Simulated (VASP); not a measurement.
Wanted: the native input for a VASP 6.6.1 run.

| Property | Result |
| --- | --- |
| Task | single point |
| Functional | PBE |
| Potentials or basis | VASP PAW PBE potentials, release 64 (Ta_pv, N) |
| Cutoff | 520 eV |
| k mesh | 18 × 18 × 8 |
| Occupations | gaussian, width 0.1 eV |
| Spin | no spin polarisation |
| Dipole correction | no |
| Further INCAR settings | ALGO = Fast; EDIFF = 1e-07; NBANDS = 24 |

The structure of TaN lies in POSCAR:

```
TaN
1.0
    3.2860263825      0.0000000000      0.0000000000
   -1.6430131912      2.8457823247      0.0000000000
    0.0000000000      0.0000000000      6.1784403629
Ta N
2 2
Direct
    0.3333333333      0.6666666667      0.0289770475
    0.6666666667      0.3333333333      0.5289770475
    0.3333333333      0.6666666667      0.3560229525
    0.6666666667      0.3333333333      0.8560229525
```

These files were run (other wordings do the same):

INCAR

```
PREC = Accurate ; ENCUT = 520
EDIFF = 1E-7 ; ISMEAR = 0
SIGMA = 0.1 ; LREAL = False
LASPH = True ; NELM = 60
ALGO = Fast ; ISIF = 2
LWAVE = False ; LCHARG = False
GGA = PE ; NBANDS = 24
```

KPOINTS

```
Automatic mesh
0
Gamma
  18 18 8
```

Potentials or basis: VASP PAW PBE potentials, release 64 (Ta_pv, N).

Run with:

```sh
$ cat potpaw_PBE.64/Ta_pv/POTCAR potpaw_PBE.64/N/POTCAR > POTCAR
$ mpirun -np 1 vasp_std > vasp.out
```

Results of the run:

| Item | Value |
| --- | --- |
| Pressure | -18.4 GPa |
| Largest force | 0.015 eV/Å |
| Band gap on the k mesh | zero (bands 16 and 17 overlap by 0.50 eV) |

Caveat: the cell stands under tension; spin-orbit coupling is left out, which moves the levels of the heavy elements.

Run time: 5.4 min on 1 thread of AMD EPYC 9755 128-Core Processor (shared host), peak memory 0.3 GiB.
